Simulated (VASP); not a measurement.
# AgI (I-4m2) in VASP: notebook

AgI is run at these levels: LDA, PBE; tasks: relaxation of cell and atoms, single point.

All numbers are computed with VASP 6.6.1; they aren't measurements. Logs are shortened: lines on timing, memory, paths and dates and some standing lists are left out, and cuts for length are marked.

### 1 The cell of the first run

The typed cell holds 2 atoms: a = 4.688 Å, b = 4.688 Å, c = 4.688 Å, α = 120.04°, β = 120.04°, γ = 89.93°.

### 2 Relaxation of cell and atoms, LDA

INCAR reads:

```
PREC = Accurate
ENCUT = 500
EDIFF = 1E-7
ISMEAR = -1
SIGMA = 0.02
LREAL = F
LASPH = T
NELM = 120
ALGO = Normal
ISIF = 3
LWAVE = F
LCHARG = F
GGA = CA
IBRION = 2
NSW = 80
EDIFFG = -0.005
GGA_COMPAT = F
NELMIN = 4
```

KPOINTS reads:

```
regular mesh
0
Gamma
  8 8 8
```

POSCAR reads:

```
AgI
1.0
   -2.3424442863      2.3424442863      3.3169320059
    2.3424442863     -2.3424442863      3.3169320059
    2.3424442863      2.3424442863     -3.3169320059
Ag I
1 1
Direct
    0.2500000000      0.7500000000      0.5000000000
    0.0000000000      0.0000000000      0.0000000000
```

Potentials or basis: VASP PAW LDA potentials, release 64 (Ag, I).

Started as:

```sh
$ cat potpaw_LDA.64/Ag/POTCAR potpaw_LDA.64/I/POTCAR > POTCAR
$ mpirun -np 1 vasp_std > vasp.out
```

OUTCAR:

```text
PREC = Accurate
   ENCUT = 500
   EDIFF = 1E-7
   ISMEAR = -1
   LREAL = F
   LASPH = T
   NELM = 120
   ISIF = 3
   GGA = CA
   IBRION = 2
   NSW = 80
   EDIFFG = -0.005
   NELMIN = 4

 ion  position               nearest neighbor table
   1  0.250  0.750  0.500-   2 2.87   2 2.87   2 2.87   2 2.87
   2  0.000  0.000  0.000-   1 2.87   1 2.87   1 2.87   1 2.87

  LATTYP: Found a body centered tetragonal cell.
 ALAT       =     4.6848885726
 C/A-ratio  =     1.4160131899

  Lattice vectors:

 A1 = (  -2.3424442863,   2.3424442863,   3.3169320059)
 A2 = (   2.3424442863,  -2.3424442863,   3.3169320059)
 A3 = (   2.3424442863,   2.3424442863,  -3.3169320059)

Analysis of symmetry for initial positions (statically):
=====================================================================
 Subroutine PRICEL returns:
 Original cell was already a primitive cell.

 Routine SETGRP: Setting up the symmetry group for a
 body centered tetragonal supercell.

 Subroutine GETGRP returns: Found  8 space group operations
 (whereof  8 operations were pure point group operations)
 out of a pool of 16 trial point group operations.

The static configuration has the point symmetry D_2d.

Analysis of symmetry for dynamics (positions and initial velocities):
=====================================================================
 Subroutine PRICEL returns:
 Original cell was already a primitive cell.

 Routine SETGRP: Setting up the symmetry group for a
 body centered tetragonal supercell.

 Subroutine GETGRP returns: Found  8 space group operations
 (whereof  8 operations were pure point group operations)
 out of a pool of 16 trial point group operations.

The dynamic configuration has the point symmetry D_2d.

 Subroutine INISYM returns: Found  8 space group operations
 (whereof  8 operations are pure point group operations),
 and found     1 'primitive' translations

----------------------------------------------------------------------------------------

                                     Primitive cell

  volume of cell :      72.8006

  direct lattice vectors                    reciprocal lattice vectors
    -2.342444286  2.342444286  3.316932006     0.000000000  0.213452249  0.150741709
     2.342444286 -2.342444286  3.316932006     0.213452249  0.000000000  0.150741709
     2.342444286  2.342444286 -3.316932006     0.213452249  0.213452249  0.000000000

  length of vectors
     4.687870348  4.687870348  4.687870348     0.261313844  0.261313844  0.301867065

  position of ions in fractional coordinates (direct lattice)
     0.250000000  0.750000000  0.500000000
     0.000000000  0.000000000  0.000000000

  ion indices of the primitive-cell ions
   primitive index   ion index
                 1           1
                 2           2

----------------------------------------------------------------------------------------

 KPOINTS: regular mesh

Automatic generation of k-mesh.
 Grid dimensions read from file:
 generate k-points for:    8    8    8

 Generating k-lattice:

  Cartesian coordinates                     Fractional coordinates (reciprocal lattice)
     0.000000000  0.026681531  0.018842714     0.125000000  0.000000000  0.000000000
     0.026681531  0.000000000  0.018842714     0.000000000  0.125000000  0.000000000
     0.026681531  0.026681531  0.000000000     0.000000000  0.000000000  0.125000000

  Length of vectors
     0.032664231  0.032664231  0.037733383

  Shift w.r.t. Gamma in fractional coordinates (k-lattice)
     0.000000000  0.000000000  0.000000000

 Subroutine IBZKPT returns following result:
 ===========================================

 Found     59 irreducible k-points:

 Following reciprocal coordinates:
            Coordinates               Weight
  0.000000  0.000000  0.000000      1.000000
  0.125000  0.000000  0.000000      8.000000
  0.250000  0.000000  0.000000      8.000000
  0.375000 -0.000000  0.000000      8.000000
  0.500000  0.000000  0.000000      4.000000
  0.125000  0.125000  0.000000      8.000000
[... 16 lines left out ...]
  0.250000  0.125000  0.125000     16.000000
  0.375000  0.125000  0.125000      8.000000
 [... further k-points ...]
   k-points           NKPTS =     59   k-points in BZ     NKDIM =     59   number of bands    NBANDS=     13
   number of dos      NEDOS =    301   number of ions     NIONS =      2
   total plane-waves  NPLWV =  46656
   dimension x,y,z NGX =    36 NGY =   36 NGZ =   36
   dimension x,y,z NGXF=    72 NGYF=   72 NGZF=   72
   ions per type =               1   1
   NGX,Y,Z   is equivalent  to a cutoff of  12.77, 12.77, 12.77 a.u.
   NGXF,Y,Z  is equivalent  to a cutoff of  25.53, 25.53, 25.53 a.u.
 SYSTEM =  unknown system
   PREC   = accura    normal or accurate (medium, high low for compatibility)
   ISTART =      0    job   : 0-new  1-cont  2-samecut
   ICHARG =      2    charge: 1-file 2-atom 10-const
   ISPIN  =      1    spin polarized calculation?
   LNONCOLLINEAR =      F non collinear calculations
   LSORBIT =      F    spin-orbit coupling
   LASPH  =      T    aspherical Exc in radial PAW
   ENCUT  =  500.0 eV  36.75 Ry    6.06 a.u.   8.55  8.55  8.55*2*pi/ulx,y,z
   NELM   =    120;   NELMIN=  4; NELMDL= -5     # of ELM steps
   EDIFF  = 0.1E-06   stopping-criterion for ELM
   LREAL  =      F    real-space projection
   EDIFFG = -.5E-02   stopping-criterion for IOM
   NSW    =     80    number of steps for IOM
   IBRION =      2    ionic relax: 0-MD 1-quasi-New 2-CG
   NFREE  =      1    steps in history (QN), initial steepest desc. (CG)
   ISIF   =      3    stress and relaxation
   ISYM   =      2    0-nonsym 1-usesym 2-fastsym
   POTIM  = 0.5000    time-step for ionic-motion
   TEBEG  =    0.0;   TEEND  =   0.0 temperature during run
   PSTRESS=    0.0 pullay stress
   NELECT =      18.0000    total number of electrons
   NUPDOWN=      -1.0000    fix difference up-down
   EMIN   =  10.00;   EMAX   =-10.00  energy-range for DOS
   EFERMI =   0.00;   METHOD = LEGACY
   ISMEAR =    -1;   SIGMA  =   0.02  broadening in eV -4-tet -1-fermi 0-gaus
   EFERMI_NEDOS =   21; number of points for ismear=-14 and -15
   IALGO  =     38    algorithm
   IMIX   =      4    mixing-type and parameters
     AMIX     =   0.40;   BMIX     =  1.00
     AMIX_MAG =   1.60;   BMIX_MAG =  1.00
  volume/ion in A,a.u.               =      36.40       245.64
  Fermi-wavevector in a.u.,A,eV,Ry     =   1.027513  1.941718 14.364798  1.055783
  Thomas-Fermi vector in A             =   2.161462
   LORBIT       =      0    0 simple, 1 ext, 2 COOP (PROOUT), +10 PAW based schemes
   GGA     = CA    functional components
   LHFCALC =     F    Hartree Fock is set to
   AEXX    =    0.0000 exact exchange contribution
   IVDW    =     0    specifies the selected vdW correction
   LEPSILON=     F    determine dielectric tensor
   LRPA    =     F    only Hartree local field effects (RPA)
 conjugate gradient relaxation of ions
 non-spin polarized calculation
  energy-cutoff  :      500.00
  volume of cell :       72.80
 maximum number of plane-waves:      1868
 NGX is ok and might be reduce to    36
   NGX = 17   NGY = 17   NGZ = 17

--------------------------------------- Ionic step        1  -------------------------------------------

 number of electron      18.0000004 magnetization

 Free energy of the ion-electron system (eV)
  ---------------------------------------------------
  ext. energy  EPLUGINS =         0.00000000
  ---------------------------------------------------
  free energy    TOTEN  =        -6.00453990 eV

  energy without entropy =       -6.00453990  energy(sigma->0) =       -6.00453990

------------------------ aborting loop because EDIFF is reached ----------------------------------------

  FORCE on cell =-STRESS in cart. coord.  units (eV):
  Direction    XX          YY          ZZ          XY          YZ          ZX
  --------------------------------------------------------------------------------------
  -------------------------------------------------------------------------------------
  Total       -1.7172617     -1.7172617     -1.7241118      0.0000000     -0.0000000      0.0000000
  in kB      -37.7930516    -37.7930516    -37.9438065      0.0000000     -0.0000000      0.0000000
  external PRESSURE =     -37.8433032 kB  Pullay stress =       0.0000000 kB
[... 93 lines left out ...]
  energy  without entropy=       -6.1247989502  energy(sigma->0) =       -6.12479895

--------------------------------------- Ionic step        4  -------------------------------------------

 number of electron      18.0000002 magnetization

 Free energy of the ion-electron system (eV)
  ---------------------------------------------------
  ext. energy  EPLUGINS =         0.00000000
  ---------------------------------------------------
  free energy    TOTEN  =        -6.12479889 eV

  energy without entropy =       -6.12479889  energy(sigma->0) =       -6.12479889

 E-fermi :   4.1391     XC(G=0):  -9.1617

 val. band max:        3.7162128585   @ k =   0.0000   0.0000   0.0000
 cond. band min:       4.8082980357   @ k =   0.0000   0.0000   0.0000
 fundamental gap:      1.0920851771
 Fermi energy:         4.1390740700

 k-point     1 :       0.0000    0.0000    0.0000
  band No.  band energies     occupation
      1      -9.5450      2.00000
      2      -0.9803      2.00000
      3      -0.9796      2.00000
      4      -0.9796      2.00000
      5       0.2701      2.00000
      6       0.2711      2.00000
      7       3.7141      2.00000
      8       3.7162      2.00000
      9       3.7162      2.00000
     10       4.8083      0.00000
     11       9.2251      0.00000
     12       9.2268      0.00000
     13       9.2268      0.00000
[... 353 lines left out ...]
 k-point    24 :       0.3750    0.1250    0.1250
  band No.  band energies     occupation
      1      -9.1309      2.00000
      2      -0.8867      2.00000
      3      -0.8001      2.00000
      4      -0.6025      2.00000
      5       0.2250      2.00000
      6       0.3190      2.00000
      7       0.5509      2.00000
      8       1.9212      2.00000
      9       2.4454      2.00000
     10       7.5120      0.00000
     11       8.8481      0.00000
     12      10.1112      0.00000
     13      11.2198      0.00000

 [... further k-points ...]
[... 5 lines left out ...]
  --------------------------------------------------------------------------------------
  -------------------------------------------------------------------------------------
  Total       -0.0004039     -0.0004039     -0.0033800      0.0000000      0.0000000      0.0000000
  in kB       -0.0101197     -0.0101197     -0.0846887      0.0000000      0.0000000      0.0000000
  external PRESSURE =      -0.0349760 kB  Pullay stress =       0.0000000 kB
[... 17 lines left out ...]
  FREE ENERGIE OF THE ION-ELECTRON SYSTEM (eV)
  ---------------------------------------------------
  free  energy   TOTEN  =        -6.1247988900 eV

  energy  without entropy=       -6.1247988900  energy(sigma->0) =       -6.12479889

 reached required accuracy - stopping structural energy minimisation
```

Wall time 2.5 min (1 thread of Oxide Virtual Turin-like, shared host); peak memory 0.19 GiB.

Results:

| Quantity | Value |
| --- | --- |
| Free energy | -6.1248 eV |
| Relaxed volume | 31.97 Å³/atom |
| Relaxed cell | a = 4.489 Å, b = 4.489 Å, c = 4.489 Å, α = 120.03°, β = 120.03°, γ = 89.94° |
| Space group after relaxing (to 0.1 Å) | F-43m (No. 216) |
| Energy gained by relaxing | 60.1 meV/atom |
| Ionic steps | 4 |
| Pressure after relaxing | 0.0 GPa |
| Band gap on the k mesh | 1.09 eV |

Step by step:
```
step  energy change (eV)  largest force (eV/Å)  pressure (GPa)  volume (Å³)
   1              0.0000                0.0000           -3.78        72.80
   2             -0.1202                0.0000           -0.11        64.11
   3             -0.1203                0.0000           -0.04        63.95
   4             -0.1203                0.0000            0.00        63.94
```

Final structure:
```cif
data_structure
_symmetry_space_group_name_H-M 'P 1'
_symmetry_Int_Tables_number 1
_cell_length_a 4.4893
_cell_length_b 4.4893
_cell_length_c 4.4893
_cell_angle_alpha 120.034
_cell_angle_beta 120.034
_cell_angle_gamma 89.942
_cell_volume 63.94
loop_
_atom_site_label
_atom_site_type_symbol
_atom_site_fract_x
_atom_site_fract_y
_atom_site_fract_z
_atom_site_occupancy
Ag1 Ag 0.25000 0.75000 0.50000 1
I1 I 0.00000 0.00000 0.00000 1
```

Caveat: spin-orbit coupling is left out, which moves the levels of the heavy elements.

### 3 Single point, PBE, non-collinear spin, zero start, spin-orbit coupling

This run uses another cell than the first one, of 35.56 Å³/atom.

INCAR reads:

```
  PREC = Accurate
  ENCUT = 500
  EDIFF = 1E-6
  ISMEAR = 0
  SIGMA = 0.01
  LREAL = False
  LASPH = True
  NELM = 200
  ALGO = Normal
  ISIF = 2
  LWAVE = False
  LCHARG = False
  MAGMOM = 0 0 0 0 0 0
  LORBIT = 11
  LSORBIT = True
  GGA_COMPAT = False
  LORBMOM = True
  LMAXMIX = 4
  GGA = PE
  NBANDS = 30
```

KPOINTS reads:

```
Automatic mesh
0
Gamma
  8 8 8
```

POSCAR reads:

```
AgI
1.0
   -2.3243249430      2.3243249430      3.2907521190
    2.3243249430     -2.3243249430      3.2907521190
    2.3243249430      2.3243249430     -3.2907521190
Ag I
1 1
Direct
    0.2500000000      0.7500000000      0.5000000000
    0.0000000000      0.0000000000      0.0000000000
```

Potentials or basis: VASP PAW PBE potentials, release 64 (Ag, I).

Started as:

```sh
$ cat potpaw_PBE.64/Ag/POTCAR potpaw_PBE.64/I/POTCAR > POTCAR
$ mpirun -np 1 vasp_ncl > vasp.out
```

Run time: 9.8 min. Hardware: 1 thread of Oxide Virtual Turin-like, shared host; peak memory 0.51 GiB.

It converged, with:

| Property | Result |
| --- | --- |
| Free energy | -4.9425 eV |
| Pressure | 0.6 GPa |
| Net moment | 0.00 μB per cell |
| Valence electrons inside the program's atomic spheres | Ag 9.80; I 4.28 |

Moments on the atoms (μB; x, y, z):
```
Ag  0.00 0.00 0.00
I   0.00 0.00 0.00
```
